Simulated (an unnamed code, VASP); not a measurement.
# Two plane-wave programs on Ga2SbP

The input INCAR:

```
ALGO     = Normal         # electronic algorithm
EDIFF    = 1E-6           # SCF threshold, eV
ENCUT    = 500            # plane-wave cutoff, eV
GGA      = PE             # functional
GGA_COMPAT= F            
ISIF     = 2              # what is computed and relaxed
ISMEAR   = -1             # smearing method
LASPH    = T              # aspherical terms in the spheres
LCHARG   = F              # write CHGCAR
LREAL    = F              # projectors in reciprocal space
LWAVE    = F              # write WAVECAR
NBANDS   = 46             # bands
NELM     = 120            # most SCF steps
PREC     = Accurate       # precision mode
SIGMA    = 0.02           # smearing width, eV
```

The input KPOINTS:

```
k-points
0
Gamma
  12 12 2
```

The input POSCAR:

```
Ga2SbP
1.0
    4.0893840161      0.0000000000      0.0000000000
   -2.0446920081      3.5415104438      0.0000000000
    0.0000000000      0.0000000000     13.4831991849
P Sb Ga
2 2 4
Direct
    0.6666666667      0.3333333333     -0.0100494564
    0.3333333333      0.6666666667      0.7600535278
    0.6666666667      0.3333333333      0.5085988190
    0.3333333333      0.6666666667      0.2386377792
    0.6666666667      0.3333333333      0.8130467600
    0.6666666667      0.3333333333      0.3136810573
    0.3333333333      0.6666666667      0.5849221185
    0.3333333333      0.6666666667      0.0411093946
```

Input for the unnamed code:

```yaml
crystal:
  lattice:
    - [4.0893840161, 0.0, 0.0]
    - [-2.0446920081, 3.5415104438, 0.0]
    - [0.0, 0.0, 13.4831991849]
  atoms:
    - { symbol: P, position: [0.6666666667, 0.3333333333, -0.0100494564] }
    - { symbol: Sb, position: [0.6666666667, 0.3333333333, 0.508598819] }
    - { symbol: P, position: [0.3333333333, 0.6666666667, 0.7600535278] }
    - { symbol: Sb, position: [0.3333333333, 0.6666666667, 0.2386377792] }
    - { symbol: Ga, position: [0.6666666667, 0.3333333333, 0.81304676] }
    - { symbol: Ga, position: [0.6666666667, 0.3333333333, 0.3136810573] }
    - { symbol: Ga, position: [0.3333333333, 0.6666666667, 0.5849221185] }
    - { symbol: Ga, position: [0.3333333333, 0.6666666667, 0.0411093946] }
kpoints:
  mp_grid: { grid: [12, 12, 2] }
  band_path:
    path:
      - [[0.0, 0.0, 0.0], [0.5, -4.828915237491e-17, -7.315749514785e-18], [0.3333333333333, 0.3333333333333, -7.062226972926e-18], [0.0, 0.0, 0.0], [-2.797881755336e-35, 2.755088158153e-36, 0.5], [0.5, -4.827165837025e-17, 0.5], [0.3333333333333, 0.3333333333333, 0.5], [-2.797881755336e-35, 2.755088158153e-36, 0.5]]
      - [[0.5, -4.827165837025e-17, 0.5], [0.5, -4.828915237491e-17, -7.315749514785e-18]]
      - [[0.3333333333333, 0.3333333333333, 0.5], [0.3333333333333, 0.3333333333333, -7.062226972926e-18]]
    npoints: 10
hamiltonian:
  xc: pbe
scf:
  occupations: { method: fermi_dirac, width: 0.02 }
  n_extra_bands: 6
output:
  forces: true
  stress: true
  eigenvalues: true
```

Alike in both runs: task single point; functional PBE; k mesh 12 × 12 × 2; occupations fermi-dirac, width 0.02 eV; no spin polarisation.

```csv
,VASP,unnamed code
version,VASP 6.6.1,unnamed code
potentials or method,"VASP PAW PBE potentials, release 64 (P, Sb, Ga_d)","plane waves, PAW"
plane-wave cutoff (eV),500,420
valence electrons in the cell,72,92
```

|  | VASP | unnamed code | unnamed code less VASP |
| --- | --- | --- | --- |
| pressure (GPa) | 2.2 | 2.1 | -0.06 |
| rms of the force components (eV/Å) | 0.024 | 0.025 | +0.0008 |

The functional is the same, so the differences come from potentials, cutoffs and numerics. VASP's potentials hold 72 valence electrons a cell and the unnamed code's 92, so a difference there can come from the potentials and not from the codes.

Neither program's run includes spin-orbit coupling.

Run times:

|  | unnamed code | VASP |
| --- | --- | --- |
| wall time | 19 s | not given |
| run on | 4 threads | 1 core |
| processor | Arm Neoverse V2 | AMD EPYC 7R13 |
| launch command | `dft run input.yaml --threads 4 --pin off --max-ram 6451MiB --backend cpu --events-out ev --progress --plain --runs-dir out` | `mpirun -np 1 vasp_std > vasp.out` |

Each time is that of a single run on a host shared with other jobs, which can slow it. A run may also have computed things that aren't shown. The unnamed code was a development build.
